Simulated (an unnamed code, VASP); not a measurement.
# One calculation of SnO2, two programs

Contents of INCAR:

```
SYSTEM = SnO2
  ALGO = Normal
  EDIFF = 1E-6
  ENCUT = 520
  GGA = PS
  ISIF = 2
  ISMEAR = 0
  LASPH = .TRUE.
  LCHARG = .FALSE.
  LREAL = .FALSE.
  LUSENCCL = .FALSE.
  LWAVE = .FALSE.
  NBANDS = 35
  NELM = 100
  PREC = Accurate
  SIGMA = 0.05
```

File KPOINTS:

```
k-points
0
G
  10 10 10
  0 0 0
```

File POSCAR:

```
SnO2
1.0
   -2.0054999738      2.0054999738      5.1227446880
    2.0054999738     -2.0054999738      5.1227446880
    2.0054999738      2.0054999738     -5.1227446880
Sn O
2 4
Direct
    0.7500000000      0.2500000000      0.5000000000
    0.0000000000      0.0000000000      0.0000000000
    0.7247800487      0.7970812214     -0.0723011727
    0.9529187786      0.4529187786      0.5000000000
    0.2029187786      0.2029187786      0.0000000000
    0.5470812214      0.0470812214      0.5000000000
```

Input for the unnamed code:

```yaml
crystal:
  lattice:
    - [-2.0054999738, 2.0054999738, 5.122744688]
    - [2.0054999738, -2.0054999738, 5.122744688]
    - [2.0054999738, 2.0054999738, -5.122744688]
  atoms:
    - { symbol: Sn, position: [0.75, 0.25, 0.5] }
    - { symbol: Sn, position: [0.0, 0.0, 0.0] }
    - { symbol: O, position: [0.7247800487, 0.7970812214, -0.0723011727] }
    - { symbol: O, position: [0.9529187786, 0.4529187786, 0.5] }
    - { symbol: O, position: [0.2029187786, 0.2029187786, 0.0] }
    - { symbol: O, position: [0.5470812214, 0.0470812214, 0.5] }
basis:
  ecutwfc: 420
kpoints:
  mp_grid: { grid: [10, 10, 10] }
hamiltonian:
  xc: pbesol
  pseudopotentials: { kind: paw, paw: { folder: soft_1 } }
scf:
  occupations: { method: gaussian, width: 0.05 }
output:
  forces: true
  stress: true
  eigenvalues: true
```

Alike in both runs: task single point; functional PBEsol; k mesh 10 × 10 × 10; occupations gaussian, width 0.05 eV; no spin polarisation.

|  | VASP | unnamed code |
| --- | --- | --- |
| version | VASP 6.6.1 | unnamed code |
| potentials or method | VASP PAW PBE potentials, release 64 (Sn_d, O) | scalar-relativistic, plane waves, PAW |
| plane-wave cutoff (eV) | 520 | 420 |
| valence electrons in the cell | 52 | 52 |

|  | VASP | unnamed code | unnamed code less VASP |
| --- | --- | --- | --- |
| gap on the k mesh at the Fermi level (eV) | 1.43 | 1.44 | +0.008 |
| least direct gap on the mesh (eV) | 1.87 | 1.88 | +0.005 |
| pressure (GPa) | 0.1 | -0.5 | -0.64 |
| traceless stress, the component that is largest in VASP (GPa) | 0.62 | 0.59 | -0.023 |
| rms of the force components (eV/Å) | 0.254 | 0.256 | +0.0015 |

VASP's potentials were made for PBE, not for PBEsol, and the unnamed code warns of the same on its side. Atom by atom the forces differ by 0.015 eV/Å (rms over components). The functional is the same, so the differences come from potentials, cutoffs and numerics.

Time and hardware:

|  | unnamed code | VASP |
| --- | --- | --- |
| wall time | 71 s | not given |
| run on | 2 threads | 1 MPI rank |
| processor | Arm Neoverse N1 | AMD EPYC 7R13 (Zen 3) |
| GPUs | none | 1 NVIDIA H100 GPU |
| launch command | `dft run input.yaml --threads 2 --pin off --max-ram 4096MiB --backend cpu --events-out ev --progress --plain --runs-dir out` | `mpirun -np 1 vasp_std > vasp.out` |

Each time is that of a single run on a shared host, so it is rough. A run may also have computed things that aren't shown. The unnamed code was a development build. These times show the scale of the cost.
